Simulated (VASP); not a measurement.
# SiS2 (P2_1/c) in VASP: electric field gradients with r2SCAN

Aim: the electric field gradients of SiS2 with r2SCAN.

Everything below comes from runs of VASP 6.6.1. Logs are shortened: lines on timing, memory, paths and dates and some standing lists are left out, and cuts for length are marked.

**1. The cell of the first run**

The structure is monoclinic, space group P2_1/c (No. 14). Conventional cell: a = 6.424 Å, b = 7.947 Å, c = 5.880 Å, α = 90.00°, β = 104.07°, γ = 90.00°. Si (site symmetry 1) has 4 S at 2.13 to 2.14 Å and 1 Si at 2.77 Å within 2.8 Å. S (site symmetry 1) has 2 Si at 2.13 to 2.14 Å within 2.8 Å. S (site symmetry 1) has 2 Si at 2.13 to 2.14 Å within 2.8 Å.

**2. Electric field gradients, r2SCAN**

File POSCAR:

```
SiS2
1.0
    6.4239786121      0.0000000000      0.0000000000
    0.0000000000      7.9468562100      0.0000000000
   -1.4298059042      0.0000000000      5.7030704257
Si S
4 8
Direct
    0.1165934100      0.3645309400      0.6125687800
    0.8834065900      0.8645309400      0.8874312200
    0.8834065900      0.6354690600      0.3874312200
    0.1165934100      0.1354690600      0.1125687800
    0.2213822600      0.6032223500      0.5143794100
    0.7786177400      0.1032223500      0.9856205900
    0.7786177400      0.3967776500      0.4856205900
    0.2213822600      0.8967776500      0.0143794100
    0.2422652300      0.1464350100      0.4841640800
    0.7577347700      0.6464350100      0.0158359200
    0.7577347700      0.8535649900      0.5158359200
    0.2422652300      0.3535649900      0.9841640800
```

File INCAR.step1:

```
SYSTEM = SiS2
ALGO = Normal ; EDIFF = 1E-4
ENCUT = 520 ; GGA = PE
ISMEAR = -1 ; LASPH = .TRUE.
LCHARG = .FALSE. ; LREAL = .FALSE.
LWAVE = .TRUE. ; NBANDS = 44
NELM = 100 ; PREC = Accurate
SIGMA = 0.02
```

File INCAR.step2:

```
SYSTEM = SiS2
ALGO = Normal ; EDIFF = 1E-8
ENCUT = 520 ; ISIF = 2
ISMEAR = -1 ; ISTART = 1
LASPH = .TRUE. ; LCHARG = .FALSE.
LEFG = .TRUE. ; LMIXTAU = .TRUE.
LREAL = .FALSE. ; LWAVE = .FALSE.
METAGGA = R2SCAN ; NBANDS = 44
NELM = 100 ; PREC = Accurate
SIGMA = 0.02
```

File KPOINTS:

```
k-points
0
G
  5 4 5
  0 0 0
```

Potentials or basis: VASP PAW PBE potentials, release 64 (Si, S).

Launch:

```console
$ cat potpaw_PBE.64/Si/POTCAR potpaw_PBE.64/S/POTCAR > POTCAR
$ cp INCAR.step1 INCAR
$ mpirun -np 1 vasp_std > vasp.out
$ cp INCAR.step2 INCAR
$ mpirun -np 1 vasp_std > vasp.out
```

OUTCAR:

```text
SYSTEM = SiS2
   EDIFF = 1E-8
   ENCUT = 520
   ISIF = 2
   ISMEAR = -1
   ISTART = 1
   LASPH = .TRUE.
   LREAL = .FALSE.
   METAGGA = R2SCAN
   NELM = 100
   PREC = Accurate

 ion  position               nearest neighbor table
   1  0.117  0.365  0.613-   9 2.13   7 2.13   5 2.14  12 2.14   3 2.77
   2  0.883  0.865  0.887-  10 2.13   8 2.13   6 2.14  11 2.14   4 2.77
   3  0.883  0.635  0.387-  11 2.13   5 2.13   7 2.14  10 2.14   1 2.77
   4  0.117  0.135  0.113-  12 2.13   6 2.13   8 2.14   9 2.14   2 2.77
   5  0.221  0.603  0.514-   3 2.13   1 2.14
   6  0.779  0.103  0.986-   4 2.13   2 2.14
   7  0.779  0.397  0.486-   1 2.13   3 2.14
   8  0.221  0.897  0.014-   2 2.13   4 2.14
   9  0.242  0.146  0.484-   1 2.13   4 2.14
  10  0.758  0.646  0.016-   2 2.13   3 2.14
  11  0.758  0.854  0.516-   3 2.13   2 2.14
  12  0.242  0.354  0.984-   4 2.13   1 2.14

  LATTYP: Found a simple monoclinic cell.
 ALAT       =     5.8795711752
 B/A-ratio  =     1.3516047299
 C/A-ratio  =     1.0925930515
 COS(beta)  =    -0.2431820045

  Lattice vectors:

 A1 = (  -1.4298059042,   0.0000000000,   5.7030704257)
 A2 = (   0.0000000000,  -7.9468562100,   0.0000000000)
 A3 = (   6.4239786121,   0.0000000000,   0.0000000000)

Analysis of symmetry for initial positions (statically):
=====================================================================
 Subroutine PRICEL returns:
 Original cell was already a primitive cell.

 Routine SETGRP: Setting up the symmetry group for a
 simple monoclinic supercell.

 Subroutine GETGRP returns: Found  4 space group operations
 (whereof  2 operations were pure point group operations)
 out of a pool of  4 trial point group operations.

The static configuration has the point symmetry S_2 .
 The point group associated with its full space group is C_2h.

Analysis of symmetry for dynamics (positions and initial velocities):
=====================================================================
 Subroutine PRICEL returns:
 Original cell was already a primitive cell.

 Routine SETGRP: Setting up the symmetry group for a
 simple monoclinic supercell.

 Subroutine GETGRP returns: Found  4 space group operations
 (whereof  2 operations were pure point group operations)
 out of a pool of  4 trial point group operations.

The dynamic configuration has the point symmetry S_2 .
 The point group associated with its full space group is C_2h.

 Subroutine INISYM returns: Found  4 space group operations
 (whereof  2 operations are pure point group operations),
 and found     1 'primitive' translations

----------------------------------------------------------------------------------------

                                     Primitive cell

  volume of cell :     291.1442

  direct lattice vectors                    reciprocal lattice vectors
     6.423978612  0.000000000  0.000000000     0.155666770  0.000000000  0.039026919
     0.000000000  7.946856210  0.000000000     0.000000000  0.125835925  0.000000000
    -1.429805904  0.000000000  5.703070426     0.000000000  0.000000000  0.175344144

  length of vectors
     6.423978612  7.946856210  5.879571175     0.160484403  0.125835925  0.175344144

  position of ions in fractional coordinates (direct lattice)
     0.116593410  0.364530940  0.612568780
     0.883406590  0.864530940  0.887431220
     0.883406590  0.635469060  0.387431220
     0.116593410  0.135469060  0.112568780
     0.221382260  0.603222350  0.514379410
     0.778617740  0.103222350  0.985620590
     0.778617740  0.396777650  0.485620590
     0.221382260  0.896777650  0.014379410
     0.242265230  0.146435010  0.484164080
     0.757734770  0.646435010  0.015835920
     0.757734770  0.853564990  0.515835920
     0.242265230  0.353564990  0.984164080

  ion indices of the primitive-cell ions
   primitive index   ion index
                 1           1
                 2           2
                 3           3
                 4           4
                 5           5
                 6           6
                 7           7
                 8           8
                 9           9
                10          10
                11          11
                12          12

----------------------------------------------------------------------------------------

 KPOINTS: k-points

Automatic generation of k-mesh.
[... 58 lines left out ...]
   ISTART =      1    job   : 0-new  1-cont  2-samecut
   ICHARG =      0    charge: 1-file 2-atom 10-const
   ISPIN  =      1    spin polarized calculation?
   LNONCOLLINEAR =      F non collinear calculations
   LSORBIT =      F    spin-orbit coupling
   LASPH  =      T    aspherical Exc in radial PAW
   ENCUT  =  520.0 eV  38.22 Ry    6.18 a.u.  11.94 14.78 10.93*2*pi/ulx,y,z
   NELM   =    100;   NELMIN=  2; NELMDL=  0     # of ELM steps
   EDIFF  = 0.1E-07   stopping-criterion for ELM
   LREAL  =      F    real-space projection
   EDIFFG = 0.1E-06   stopping-criterion for IOM
   NSW    =      0    number of steps for IOM
   IBRION =     -1    ionic relax: 0-MD 1-quasi-New 2-CG
   NFREE  =      0    steps in history (QN), initial steepest desc. (CG)
   ISIF   =      2    stress and relaxation
   ISYM   =      2    0-nonsym 1-usesym 2-fastsym
   POTIM  = 0.5000    time-step for ionic-motion
   TEBEG  =    0.0;   TEEND  =   0.0 temperature during run
   PSTRESS=    0.0 pullay stress
   NELECT =      64.0000    total number of electrons
   NUPDOWN=      -1.0000    fix difference up-down
   EMIN   =  10.00;   EMAX   =-10.00  energy-range for DOS
   EFERMI =   0.00;   METHOD = LEGACY
   ISMEAR =    -1;   SIGMA  =   0.02  broadening in eV -4-tet -1-fermi 0-gaus
   EFERMI_NEDOS =   21; number of points for ismear=-14 and -15
   IALGO  =     38    algorithm
   IMIX   =      4    mixing-type and parameters
     AMIX     =   0.40;   BMIX     =  1.00
     AMIX_MAG =   1.60;   BMIX_MAG =  1.00
  volume/ion in A,a.u.               =      24.26       163.73
  Fermi-wavevector in a.u.,A,eV,Ry     =   0.988019  1.867086 13.281764  0.976182
  Thomas-Fermi vector in A             =   2.119516
   LORBIT       =      0    0 simple, 1 ext, 2 COOP (PROOUT), +10 PAW based schemes
   METAGGA = R2SCAN    functional components
   LHFCALC =     F    Hartree Fock is set to
   AEXX    =    0.0000 exact exchange contribution
   IVDW    =     0    specifies the selected vdW correction
   LEPSILON=     F    determine dielectric tensor
   LRPA    =     F    only Hartree local field effects (RPA)
 non-spin polarized calculation
  energy-cutoff  :      520.00
  volume of cell :      291.14
 maximum number of plane-waves:      7870
   NGX = 23   NGY = 29   NGZ = 21

 number of electron      63.9999997 magnetization

 Free energy of the ion-electron system (eV)
  ---------------------------------------------------
  ext. energy  EPLUGINS =         0.00000000
  ---------------------------------------------------
  free energy    TOTEN  =      -108.31760558 eV

  energy without entropy =     -108.31760558  energy(sigma->0) =     -108.31760558

 E-fermi :   2.0632     XC(G=0):  -8.7728

 val. band max:        1.6091153965   @ k =   0.4000   0.5000   0.4000
 cond. band min:       5.2647633728   @ k =   0.0000   0.0000   0.0000
 fundamental gap:      3.6556479763
 Fermi energy:         2.0631792058

 k-point     1 :       0.0000    0.0000    0.0000
  band No.  band energies     occupation
      1     -13.2185      2.00000
      2     -12.3271      2.00000
      3     -12.0239      2.00000
      4     -10.8805      2.00000
      5     -10.6469      2.00000
      6     -10.5992      2.00000
[... 1117 lines left out ...]
     43       8.4467      0.00000
     44       8.4467      0.00000

 [... further k-points ...]
[... 5 lines left out ...]
  --------------------------------------------------------------------------------------
  -------------------------------------------------------------------------------------
  Total       -0.0292520      0.0403311      0.0077743      0.0000000      0.0000000      0.0352509
  in kB       -0.1609751      0.2219434      0.0427820      0.0000000      0.0000000      0.1939870
  external PRESSURE =       0.0345834 kB  Pullay stress =       0.0000000 kB

 VOLUME and BASIS-vectors are now :
 -----------------------------------------------------------------------------
  energy-cutoff  :      520.00
  volume of cell :      291.14
      direct lattice vectors                 reciprocal lattice vectors
     6.423978612  0.000000000  0.000000000     0.155666770  0.000000000  0.039026919
     0.000000000  7.946856210  0.000000000     0.000000000  0.125835925  0.000000000
    -1.429805904  0.000000000  5.703070426     0.000000000  0.000000000  0.175344144

 POSITION                                       TOTAL-FORCE (eV/Angst)
 -----------------------------------------------------------------------------------
     -0.12686      2.89687      3.49352        -0.003935      0.015480     -0.004364
      4.40613      6.87030      5.06108         0.003935      0.015480      0.004364
      5.12103      5.04998      2.20955         0.003935     -0.015480      0.004364
      0.58804      1.07655      0.64199        -0.003935     -0.015480     -0.004364
      0.68669      4.79372      2.93354        -0.006812      0.001374      0.001260
      3.59258      0.82029      5.62106         0.006812      0.001374     -0.001260
      4.30748      3.15313      2.76953         0.006812     -0.001374     -0.001260
      1.40160      7.12656      0.08201        -0.006812     -0.001374      0.001260
      0.86405      1.16370      2.76122        -0.000438     -0.014730     -0.001593
      4.84503      5.13713      0.09031         0.000438     -0.014730      0.001593
      4.13013      6.78316      2.94185         0.000438      0.014730      0.001593
      0.14914      2.80973      5.61276        -0.000438      0.014730     -0.001593
 -----------------------------------------------------------------------------------
    total drift:                               -0.000000     -0.000000      0.000000

  FREE ENERGIE OF THE ION-ELECTRON SYSTEM (eV)
  ---------------------------------------------------
  free  energy   TOTEN  =      -108.3176055816 eV

  energy  without entropy=     -108.3176055816  energy(sigma->0) =     -108.31760558

 Electric field gradients (V/A^2)
---------------------------------------------------------------------
 ion       V_xx      V_yy      V_zz      V_xy      V_xz      V_yz
---------------------------------------------------------------------
   1       1.770    -3.507     1.736     4.547    -4.713    -0.642
   2       1.770    -3.507     1.736    -4.547    -4.713     0.642
   3       1.770    -3.507     1.736     4.547    -4.713    -0.642
   4       1.770    -3.507     1.736    -4.547    -4.713     0.642
   5      24.856    51.846   -76.703   -13.518    53.150   -75.881
   6      24.856    51.846   -76.703    13.518    53.150    75.881
   7      24.856    51.846   -76.703   -13.518    53.150   -75.881
   8      24.856    51.846   -76.703    13.518    53.150    75.881
   9     -81.208    -0.826    82.034   -76.657    -0.811    53.262
  10     -81.208    -0.826    82.034    76.657    -0.811   -53.262
  11     -81.208    -0.826    82.034   -76.657    -0.811    53.262
  12     -81.208    -0.826    82.034    76.657    -0.811   -53.262
---------------------------------------------------------------------

 Electric field gradients after diagonalization (V/A^2)
 (convention: |V_zz| > |V_xx| > |V_yy|)
----------------------------------------------------------------------
 ion       V_xx      V_yy      V_zz     asymmetry (V_yy - V_xx)/ V_zz
----------------------------------------------------------------------
   1      -6.615    -1.132     7.747       0.708
   2      -6.615    -1.132     7.747       0.708
   3      -6.615    -1.132     7.747       0.708
   4      -6.615    -1.132     7.747       0.708
   5     103.959    20.509  -124.468       0.670
   6     103.959    20.509  -124.468       0.670
   7     103.959    20.509  -124.468       0.670
   8     103.959    20.509  -124.468       0.670
   9     115.321    15.838  -131.159       0.758
  10     115.321    15.838  -131.159       0.758
  11     115.321    15.838  -131.159       0.758
  12     115.321    15.838  -131.159       0.758
----------------------------------------------------------------------

           NMR quadrupolar parameters

 Cq : quadrupolar parameter    Cq=e*Q*V_zz/h
 eta: asymmetry parameters     (V_yy - V_xx)/ V_zz
 Q  : nuclear electric quadrupole moment in mb (millibarn)
----------------------------------------------------------------------
 ion       Cq(MHz)       eta       Q (mb)
----------------------------------------------------------------------
   1       0.019       0.708       1.000
   2       0.019       0.708       1.000
   3       0.019       0.708       1.000
   4       0.019       0.708       1.000
   5      -0.301       0.670       1.000
   6      -0.301       0.670       1.000
   7      -0.301       0.670       1.000
   8      -0.301       0.670       1.000
   9      -0.317       0.758       1.000
  10      -0.317       0.758       1.000
  11      -0.317       0.758       1.000
  12      -0.317       0.758       1.000
----------------------------------------------------------------------
```

Wall time 16 min (1 thread of Intel Xeon 6975P-C (Granite Rapids), shared host); peak memory 0.58 GiB.

What came out:

| Quantity | Value |
| --- | --- |
| Free energy | -108.3176 eV |
| Pressure | 0.0 GPa |
| Largest force | 0.017 eV/Å |
| Band gap on the k mesh | 3.66 eV (least direct gap 3.85 eV) |
| Largest electric field gradient by atom | Si +7.7; S -124.5, -131.2 (each value once) V/Å² |

Forces on the atoms (eV/Å):
```
Si  -0.004  0.015 -0.004
Si   0.004  0.015  0.004
Si   0.004 -0.015  0.004
Si  -0.004 -0.015 -0.004
S   -0.007  0.001  0.001
S    0.007  0.001 -0.001
S    0.007 -0.001 -0.001
S   -0.007 -0.001  0.001
S    0.000 -0.015 -0.002
S    0.000 -0.015  0.002
S    0.000  0.015  0.002
S    0.000  0.015 -0.002
```

Electric field gradients, principal values (V/Å²):
```csv
atom,least,middle,greatest (by size)
1 Si,-1.132,-6.615,7.747
2 Si,-1.132,-6.615,7.747
3 Si,-1.132,-6.615,7.747
4 Si,-1.132,-6.615,7.747
5 S,20.509,103.959,-124.468
6 S,20.509,103.959,-124.468
7 S,20.509,103.959,-124.468
8 S,20.509,103.959,-124.468
9 S,15.838,115.321,-131.159
10 S,15.838,115.321,-131.159
11 S,15.838,115.321,-131.159
12 S,15.838,115.321,-131.159
```

Caveat: without QUAD_EFG the Cq values of the log hold for a quadrupole moment of 1 mb, not for the nuclei; the PAW data sets were made with another functional, which shifts forces and pressure a little. A k mesh can miss the band edges.
